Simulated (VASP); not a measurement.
A run of VASP 6.6.1 is set up as follows.

The input INCAR:

```
PREC = Accurate
ENCUT = 600
EDIFF = 1E-6
ISMEAR = -1
SIGMA = 0.05
LREAL = False
LASPH = True
NELM = 100
ALGO = Normal
ISIF = 3
LWAVE = False
LCHARG = False
GGA = PS
IVDW = 13
IBRION = 2
NSW = 60
EDIFFG = -0.01
```

KPOINTS

```
regular mesh
0
Gamma
  11 11 11
```

POSCAR

```
Sn
1.0
   -1.7265390000      1.7755470000      2.3383420000
    1.7265390000     -1.7755470000      2.3383420000
    1.7265390000      1.7755470000     -2.3383420000
Sn
1
Direct
    0.0000000000      0.0000000000      0.0000000000
```

Potentials or basis: VASP PAW PBE potentials, release 64 (Sn_d).

Command:

```console
$ cat potpaw_PBE.64/Sn_d/POTCAR > POTCAR
$ mpirun -np 1 vasp_std > vasp.out
```

Problem. Predict the band gap on the k mesh.

Solution. Zero (bands 7 and 8 overlap by 10.08 eV).

Problem. Estimate the space group after relaxing (to 0.1 Å).

Solution. I4/mmm (No. 139).

The path:
| step | energy change (eV) | largest force (eV/Å) | pressure (GPa) | volume (Å³) |
| --- | --- | --- | --- | --- |
| 1 | 0.0000 | 0.0000 | -4.89 | 28.67 |
| 2 | -0.0457 | 0.0000 | 1.68 | 25.19 |
| 3 | -0.0488 | 0.0000 | 0.13 | 25.82 |
| 4 | -0.0488 | 0.0000 | -0.04 | 25.88 |
| 5 | -0.0496 | 0.0000 | -0.04 | 25.89 |
| 6 | -0.0498 | 0.0000 | -0.05 | 25.90 |
| 7 | -0.0498 | 0.0000 | -0.08 | 25.90 |
| 8 | -0.0498 | 0.0000 | -0.08 | 25.90 |
| 9 | -0.0498 | 0.0000 | -0.07 | 25.90 |
| 10 | -0.0498 | 0.0000 | 0.04 | 25.85 |
| 11 | -0.0498 | 0.0000 | 0.06 | 25.82 |
| 12 | -0.0498 | 0.0000 | 0.22 | 25.77 |
| 13 | -0.0498 | 0.0000 | 0.12 | 25.81 |
| 14 | -0.0498 | 0.0000 | 0.13 | 25.82 |
| 15 | -0.0498 | 0.0000 | 0.06 | 25.82 |
| 16 | -0.0498 | 0.0000 | 0.07 | 25.82 |
| 17 | -0.0499 | 0.0000 | 0.09 | 25.84 |
| 18 | -0.0499 | 0.0000 | -0.05 | 25.88 |
| 19 | -0.0499 | 0.0000 | -0.03 | 25.87 |

Caveat: the PAW data sets were made with another functional, which shifts forces and pressure a little; spin-orbit coupling is left out, which moves the levels of the heavy elements.

The PBEsol+D4 cell relaxation behind this needed 7.7 min of wall time on one MPI rank of Intel Xeon Platinum 8259CL (Skylake/Cascade Lake). The host was shared with other jobs, which can slow a run.
